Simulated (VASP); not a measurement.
# GaN (P6_3mc) in VASP: notebook

GaN is run at these levels: LDA; tasks: single point, relaxation of cell and atoms.

Program: VASP 6.6.1. These are calculated values, not measurements. Logs are shortened: lines on timing, memory, paths and dates and some standing lists are left out, and cuts for length are marked.

### Step 1. The cell of the first run

Symmetry: P6_3mc, No. 186, hexagonal system. The conventional cell has a = 3.152 Å, b = 3.152 Å, c = 5.138 Å, α = 90.00°, β = 90.00°, γ = 120.00°. Within 2.6 Å of Ga (site symmetry 3m) lie 4 N at 1.93 Å. Within 2.6 Å of N (site symmetry 3m) lie 4 Ga at 1.93 Å.

### Step 2. Single point, LDA

File INCAR:

```
PREC = Accurate
ENCUT = 520
EDIFF = 1E-6
ISMEAR = 0
SIGMA = 0.02
LREAL = False
LASPH = True
NELM = 100
ALGO = Normal
ISIF = 2
LWAVE = False
LCHARG = False
GGA = CA
NBANDS = 26
```

File KPOINTS:

```
regular mesh
0
Gamma
  12 12 6
```

File POSCAR:

```
GaN
1.0
    3.1517989841      0.0000000000      0.0000000000
   -1.5758994921      2.7295379879      0.0000000000
    0.0000000000      0.0000000000      5.1384824027
Ga N
2 2
Direct
    0.6666666667      0.3333333333      0.4992976319
    0.3333333333      0.6666666667      0.9992976319
    0.6666666667      0.3333333333      0.8757023681
    0.3333333333      0.6666666667      0.3757023681
```

Potentials or basis: VASP PAW LDA potentials, release 64 (Ga_d, N).

Run with:

```
$ cat potpaw_LDA.64/Ga_d/POTCAR potpaw_LDA.64/N/POTCAR > POTCAR
$ mpirun -np 1 vasp_std > vasp.out
```

OUTCAR:

```text
PREC = Accurate
   ENCUT = 520
   EDIFF = 1E-6
   ISMEAR = 0
   LREAL = False
   LASPH = True
   NELM = 100
   ISIF = 2
   GGA = CA

 ion  position               nearest neighbor table
   1  0.667  0.333  0.499-   4 1.93   4 1.93   4 1.93   3 1.93
   2  0.333  0.667  0.999-   3 1.93   3 1.93   3 1.93   4 1.93
   3  0.667  0.333  0.876-   2 1.93   2 1.93   2 1.93   1 1.93
   4  0.333  0.667  0.376-   1 1.93   1 1.93   1 1.93   2 1.93

  LATTYP: Found a hexagonal cell.
 ALAT       =     3.1517989841
 C/A-ratio  =     1.6303331617

  Lattice vectors:

 A1 = (   3.1517989841,   0.0000000000,   0.0000000000)
 A2 = (  -1.5758994921,   2.7295379879,   0.0000000000)
 A3 = (   0.0000000000,   0.0000000000,   5.1384824027)

Analysis of symmetry for initial positions (statically):
=====================================================================
 Subroutine PRICEL returns:
 Original cell was already a primitive cell.

 Routine SETGRP: Setting up the symmetry group for a
 hexagonal supercell.

 Subroutine GETGRP returns: Found 12 space group operations
 (whereof  6 operations were pure point group operations)
 out of a pool of 24 trial point group operations.

The static configuration has the point symmetry C_3v.
 The point group associated with its full space group is C_6v.

Analysis of symmetry for dynamics (positions and initial velocities):
=====================================================================
 Subroutine PRICEL returns:
 Original cell was already a primitive cell.

 Routine SETGRP: Setting up the symmetry group for a
 hexagonal supercell.

 Subroutine GETGRP returns: Found 12 space group operations
 (whereof  6 operations were pure point group operations)
 out of a pool of 24 trial point group operations.

The dynamic configuration has the point symmetry C_3v.
 The point group associated with its full space group is C_6v.

 Subroutine INISYM returns: Found 12 space group operations
 (whereof  6 operations are pure point group operations),
 and found     1 'primitive' translations

----------------------------------------------------------------------------------------

                                     Primitive cell

  volume of cell :      44.2061

  direct lattice vectors                    reciprocal lattice vectors
     3.151798984  0.000000000  0.000000000     0.317279117  0.183181184  0.000000000
    -1.575899492  2.729537988  0.000000000     0.000000000  0.366362368  0.000000000
     0.000000000  0.000000000  5.138482403     0.000000000  0.000000000  0.194609988

  length of vectors
     3.151798984  3.151798984  5.138482403     0.366362368  0.366362368  0.194609988

  position of ions in fractional coordinates (direct lattice)
     0.666666667  0.333333333  0.499297632
     0.333333333  0.666666667  0.999297632
     0.666666667  0.333333333  0.875702368
     0.333333333  0.666666667  0.375702368

  ion indices of the primitive-cell ions
   primitive index   ion index
                 1           1
                 2           2
                 3           3
                 4           4

----------------------------------------------------------------------------------------

 KPOINTS: regular mesh

Automatic generation of k-mesh.
 Grid dimensions read from file:
 generate k-points for:   12   12    6

 Generating k-lattice:

  Cartesian coordinates                     Fractional coordinates (reciprocal lattice)
     0.026439926  0.015265099  0.000000000     0.083333333  0.000000000  0.000000000
     0.000000000  0.030530197  0.000000000     0.000000000  0.083333333  0.000000000
     0.000000000  0.000000000  0.032434998     0.000000000  0.000000000  0.166666667

  Length of vectors
     0.030530197  0.030530197  0.032434998

  Shift w.r.t. Gamma in fractional coordinates (k-lattice)
     0.000000000  0.000000000  0.000000000

 Subroutine IBZKPT returns following result:
 ===========================================

 Found     76 irreducible k-points:

 Following reciprocal coordinates:
            Coordinates               Weight
  0.000000  0.000000  0.000000      1.000000
  0.083333 -0.000000  0.000000      6.000000
  0.166667  0.000000  0.000000      6.000000
  0.250000 -0.000000  0.000000      6.000000
  0.333333  0.000000  0.000000      6.000000
  0.416667 -0.000000  0.000000      6.000000
[... 16 lines left out ...]
  0.250000 -0.000000  0.166667     12.000000
  0.333333  0.000000  0.166667     12.000000
 [... further k-points ...]
   k-points           NKPTS =     76   k-points in BZ     NKDIM =     76   number of bands    NBANDS=     26
   number of dos      NEDOS =    301   number of ions     NIONS =      4
   total plane-waves  NPLWV =  23040
   dimension x,y,z NGX =    24 NGY =   24 NGZ =   40
   dimension x,y,z NGXF=    48 NGYF=   48 NGZF=   80
   ions per type =               2   2
   NGX,Y,Z   is equivalent  to a cutoff of  12.66, 12.66, 12.94 a.u.
   NGXF,Y,Z  is equivalent  to a cutoff of  25.32, 25.32, 25.88 a.u.
 SYSTEM =  unknown system
   PREC   = accura    normal or accurate (medium, high low for compatibility)
   ISTART =      0    job   : 0-new  1-cont  2-samecut
   ICHARG =      2    charge: 1-file 2-atom 10-const
   ISPIN  =      1    spin polarized calculation?
   LNONCOLLINEAR =      F non collinear calculations
   LSORBIT =      F    spin-orbit coupling
   LASPH  =      T    aspherical Exc in radial PAW
   ENCUT  =  520.0 eV  38.22 Ry    6.18 a.u.   5.86  5.86  9.55*2*pi/ulx,y,z
   NELM   =    100;   NELMIN=  2; NELMDL= -5     # of ELM steps
   EDIFF  = 0.1E-05   stopping-criterion for ELM
   LREAL  =      F    real-space projection
   EDIFFG = 0.1E-04   stopping-criterion for IOM
   NSW    =      0    number of steps for IOM
   IBRION =     -1    ionic relax: 0-MD 1-quasi-New 2-CG
   NFREE  =      0    steps in history (QN), initial steepest desc. (CG)
   ISIF   =      2    stress and relaxation
   ISYM   =      2    0-nonsym 1-usesym 2-fastsym
   POTIM  = 0.5000    time-step for ionic-motion
   TEBEG  =    0.0;   TEEND  =   0.0 temperature during run
   PSTRESS=    0.0 pullay stress
   NELECT =      36.0000    total number of electrons
   NUPDOWN=      -1.0000    fix difference up-down
   EMIN   =  10.00;   EMAX   =-10.00  energy-range for DOS
   EFERMI =   0.00;   METHOD = LEGACY
   ISMEAR =     0;   SIGMA  =   0.02  broadening in eV -4-tet -1-fermi 0-gaus
   EFERMI_NEDOS =   21; number of points for ismear=-14 and -15
   IALGO  =     38    algorithm
   IMIX   =      4    mixing-type and parameters
     AMIX     =   0.40;   BMIX     =  1.00
     AMIX_MAG =   1.60;   BMIX_MAG =  1.00
  volume/ion in A,a.u.               =      11.05        74.58
  Fermi-wavevector in a.u.,A,eV,Ry     =   1.528791  2.888996 31.799568  2.337202
  Thomas-Fermi vector in A             =   2.636501
   LORBIT       =      0    0 simple, 1 ext, 2 COOP (PROOUT), +10 PAW based schemes
   GGA     = CA    functional components
   LHFCALC =     F    Hartree Fock is set to
   AEXX    =    0.0000 exact exchange contribution
   IVDW    =     0    specifies the selected vdW correction
   LEPSILON=     F    determine dielectric tensor
   LRPA    =     F    only Hartree local field effects (RPA)
 non-spin polarized calculation
 Gauss-broadening in eV      SIGMA  =   0.02
  energy-cutoff  :      520.00
  volume of cell :       44.21
 maximum number of plane-waves:      1204
 NGX is ok and might be reduce to    24
   NGX = 11   NGY = 11   NGZ = 19

 number of electron      36.0000031 magnetization

 Free energy of the ion-electron system (eV)
  ---------------------------------------------------
  ext. energy  EPLUGINS =         0.00000000
  ---------------------------------------------------
  free energy    TOTEN  =       -27.90986855 eV

  energy without entropy =      -27.90986855  energy(sigma->0) =      -27.90986855

 E-fermi :   5.5208     XC(G=0): -12.2986

 val. band max:        5.4408541788   @ k =   0.0000   0.0000   0.0000
 cond. band min:       7.5860324716   @ k =   0.0000   0.0000   0.0000
 fundamental gap:      2.1451782928
 Fermi energy:         5.5208469415

 k-point     1 :       0.0000    0.0000    0.0000
  band No.  band energies     occupation
      1     -10.7019      2.00000
      2      -9.7205      2.00000
      3      -8.1465      2.00000
      4      -8.1292      2.00000
      5      -8.1292      2.00000
      6      -8.0621      2.00000
[... 18 lines left out ...]
     25      17.2193      0.00000
     26      17.2193      0.00000

 k-point     2 :       0.0833   -0.0000    0.0000
  band No.  band energies     occupation
      1     -10.6277      2.00000
      2      -9.7017      2.00000
      3      -8.1398      2.00000
      4      -8.1180      2.00000
      5      -8.1071      2.00000
      6      -8.0540      2.00000
[... 18 lines left out ...]
     25      16.8615      0.00000
     26      17.3796      0.00000

 k-point     3 :       0.1667    0.0000    0.0000
  band No.  band energies     occupation
      1     -10.4252      2.00000
      2      -9.6556      2.00000
      3      -8.1133      2.00000
      4      -8.0909      2.00000
      5      -8.0486      2.00000
      6      -8.0141      2.00000
[... 18 lines left out ...]
     25      16.8673      0.00000
     26      17.7490      0.00000

 k-point     4 :       0.2500   -0.0000    0.0000
  band No.  band energies     occupation
      1     -10.1580      2.00000
      2      -9.6058      2.00000
      3      -8.0861      2.00000
      4      -8.0641      2.00000
      5      -7.9976      2.00000
      6      -7.9493      2.00000
[... 18 lines left out ...]
     25      16.8980      0.00000
     26      18.2367      0.00000

 k-point     5 :       0.3333    0.0000    0.0000
  band No.  band energies     occupation
      1      -9.9195      2.00000
      2      -9.5701      2.00000
      3      -8.0736      2.00000
      4      -8.0507      2.00000
      5      -7.9653      2.00000
      6      -7.8950      2.00000
[... 18 lines left out ...]
     25      17.0659      0.00000
     26      18.6907      0.00000

 k-point     6 :       0.4167   -0.0000    0.0000
  band No.  band energies     occupation
      1      -9.7750      2.00000
      2      -9.5522      2.00000
      3      -8.0760      2.00000
      4      -8.0482      2.00000
      5      -7.9501      2.00000
      6      -7.8962      2.00000
[... 427 lines left out ...]
 k-point    21 :       0.0833   -0.0000    0.1667
  band No.  band energies     occupation
      1     -10.5432      2.00000
      2      -9.7302      2.00000
      3      -8.1299      2.00000
      4      -8.1161      2.00000
      5      -8.0950      2.00000
      6      -8.0609      2.00000
[... 18 lines left out ...]
     25      16.7056      0.00000
     26      17.1236      0.00000

 k-point    22 :       0.1667    0.0000    0.1667
  band No.  band energies     occupation
      1     -10.3494      2.00000
      2      -9.6763      2.00000
      3      -8.1096      2.00000
      4      -8.0873      2.00000
      5      -8.0496      2.00000
      6      -8.0133      2.00000
[... 18 lines left out ...]
     25      16.4708      0.00000
     26      17.5317      0.00000

 k-point    23 :       0.2500   -0.0000    0.1667
  band No.  band energies     occupation
      1     -10.0972      2.00000
      2      -9.6173      2.00000
      3      -8.0870      2.00000
      4      -8.0572      2.00000
      5      -8.0123      2.00000
      6      -7.9576      2.00000
[... 18 lines left out ...]
     25      16.5806      0.00000
     26      18.0676      0.00000

 k-point    24 :       0.3333    0.0000    0.1667
  band No.  band energies     occupation
      1      -9.8764      2.00000
      2      -9.5743      2.00000
      3      -8.0790      2.00000
      4      -8.0398      2.00000
      5      -7.9825      2.00000
      6      -7.9039      2.00000
[... 18 lines left out ...]
     25      16.8043      0.00000
     26      18.6844      0.00000

 [... further k-points ...]
[... 5 lines left out ...]
  --------------------------------------------------------------------------------------
  -------------------------------------------------------------------------------------
  Total        0.3007351      0.3007351      0.2959281     -0.0000000      0.0000000      0.0000000
  in kB       10.8996411     10.8996411     10.7254190     -0.0000000      0.0000000      0.0000000
  external PRESSURE =      10.8415671 kB  Pullay stress =       0.0000000 kB

 VOLUME and BASIS-vectors are now :
 -----------------------------------------------------------------------------
  energy-cutoff  :      520.00
  volume of cell :       44.21
      direct lattice vectors                 reciprocal lattice vectors
     3.151798984  0.000000000  0.000000000     0.317279117  0.183181184  0.000000000
    -1.575899492  2.729537988  0.000000000     0.000000000  0.366362368  0.000000000
     0.000000000  0.000000000  5.138482403     0.000000000  0.000000000  0.194609988

 POSITION                                       TOTAL-FORCE (eV/Angst)
 -----------------------------------------------------------------------------------
      1.57590      0.90985      2.56563        -0.000000      0.000000      0.001582
     -0.00000      1.81969      5.13487         0.000000     -0.000000      0.001582
      1.57590      0.90985      4.49978        -0.000000     -0.000000     -0.001582
     -0.00000      1.81969      1.93054         0.000000      0.000000     -0.001582
 -----------------------------------------------------------------------------------
    total drift:                               -0.000001     -0.000001      0.000755

  FREE ENERGIE OF THE ION-ELECTRON SYSTEM (eV)
  ---------------------------------------------------
  free  energy   TOTEN  =       -27.9098685531 eV

  energy  without entropy=      -27.9098685531  energy(sigma->0) =      -27.90986855
```

Run time: 75 s. Hardware: 1 thread of Intel Xeon Platinum 8259CL at 2.50GHz (Skylake/Cascade Lake), shared host; peak memory 0.19 GiB.

What came out:

```
Free energy            : -27.9099 eV
Pressure               : 1.1 GPa
Band gap on the k mesh : 2.15 eV, direct
```

Levels at points of the mesh, in eV from the valence-band top:
```csv
k point,band 14,band 15,band 16,band 17,band 18,band 19,band 20,band 21,band 22,band 23
"(0.00, 0.00, 0.00)",-1.08,-1.08,-0.05,0.00,0.00,2.15,4.38,9.22,9.90,9.90
"(0.50, 0.00, 0.00)",-5.46,-4.41,-2.88,-2.34,-1.05,5.00,5.66,5.99,8.72,10.40
"(0.00, 0.00, 0.50)",-3.92,-0.56,-0.56,-0.56,-0.56,4.41,4.41,8.47,8.47,10.43
"(0.50, 0.00, 0.50)",-6.86,-2.04,-2.04,-1.99,-1.99,4.39,4.39,7.81,7.81,10.00
```

### Step 3. Relaxation of cell and atoms, LDA

This run uses another cell than the first one, of 11.43 Å³/atom, 1.034 times its volume.

File INCAR:

```
ALGO     = Normal         # electronic algorithm
EDIFF    = 1E-6           # SCF threshold, eV
EDIFFG   = -0.005         # ionic threshold
ENCUT    = 600            # plane-wave cutoff, eV
IBRION   = 2              # ionic algorithm
ISIF     = 3              # what is computed and relaxed
ISMEAR   = 0              # smearing method
LASPH    = True           # aspherical terms in the spheres
LCHARG   = False          # write CHGCAR
LREAL    = False          # projectors in reciprocal space
LWAVE    = False          # write WAVECAR
NELM     = 80             # most SCF steps
NSW      = 100            # ionic steps
PREC     = Accurate       # precision mode
SIGMA    = 0.02           # smearing width, eV
```

File KPOINTS:

```
k-points
0
Gamma
  12 12 6
```

File POSCAR:

```
GaN
1.0
    3.1889304000      0.0000000000      0.0000000000
   -1.5944652000      2.7616947400      0.0000000000
    0.0000000000      0.0000000000      5.1923572500
Ga N
2 2
Direct
    0.6666666700      0.3333333300      0.4990837100
    0.3333333300      0.6666666700      0.9990837100
    0.6666666700      0.3333333300      0.8759162900
    0.3333333300      0.6666666700      0.3759162900
```

Potentials or basis: VASP PAW LDA potentials, release 64 (Ga_d, N).

Run with:

```
$ cat potpaw_LDA.64/Ga_d/POTCAR potpaw_LDA.64/N/POTCAR > POTCAR
$ mpirun -np 1 vasp_std > vasp.out
```

Wall time 6.6 min (1 thread of Intel Xeon Platinum 8259CL at 2.50GHz (Skylake/Cascade Lake), shared host); peak memory 0.21 GiB.

It converged, with:

```yaml
Free_energy: -27.9130 eV
Relaxed_volume: 11.11 Å³/atom
Relaxed_cell: a = 3.158 Å, b = 3.158 Å, c = 5.147 Å, α = 90.00°, β = 90.00°, γ = 120.00°
Space_group_after_relaxing_to_0.05_Å: P6_3mc (No. 186)
Energy_gained_by_relaxing: 5.8 meV/atom
Ionic_steps: 8
Pressure_after_relaxing: 0.0 GPa
Band_gap_on_the_k_mesh: 2.11 eV, direct
```

Forces on the atoms (eV/Å):
```
Ga   0.000  0.000  0.003
Ga   0.000  0.000  0.003
N    0.000  0.000 -0.003
N    0.000  0.000 -0.003
```

The path:
| step | energy change (eV) | largest force (eV/Å) | pressure (GPa) | volume (Å³) |
| --- | --- | --- | --- | --- |
| 1 | 0.0000 | 0.0078 | -5.49 | 45.73 |
| 2 | -0.0001 | 0.0223 | 6.01 | 43.18 |
| 3 | -0.0230 | 0.0142 | 0.06 | 44.43 |
| 4 | -0.0230 | 0.0142 | -0.53 | 44.46 |
| 5 | -0.0230 | 0.0021 | -0.06 | 44.44 |
| 6 | -0.0230 | 0.0014 | 0.03 | 44.43 |
| 7 | -0.0230 | 0.0066 | -0.20 | 44.44 |
| 8 | -0.0230 | 0.0027 | 0.00 | 44.44 |

Final structure:
```
CELL_PARAMETERS angstrom
3.15752 0.00000 0.00000
-1.57876 2.73449 0.00000
0.00000 0.00000 5.14656
ATOMIC_POSITIONS crystal
Ga 0.66667 0.33333 0.49926
Ga 0.33333 0.66667 0.99926
N 0.66667 0.33333 0.87574
N 0.33333 0.66667 0.37574
```

Levels at points of the mesh, in eV from the valence-band top:
```
           k point  band 14  band 15  band 16  band 17  band 18  band 19  band 20  band 21  band 22
(0.00, 0.00, 0.00)    -1.08    -1.08    -0.05     0.00     0.00     2.11     4.35     9.19     9.87
(0.50, 0.00, 0.00)    -5.44    -4.38    -2.87    -2.33    -1.04     4.99     5.64     5.98     8.68
(0.00, 0.00, 0.50)    -3.91    -0.55    -0.55    -0.55    -0.55     4.37     4.37     8.44     8.44
(0.50, 0.00, 0.50)    -6.83    -2.03    -2.03    -1.98    -1.98     4.37     4.37     7.78     7.78
```
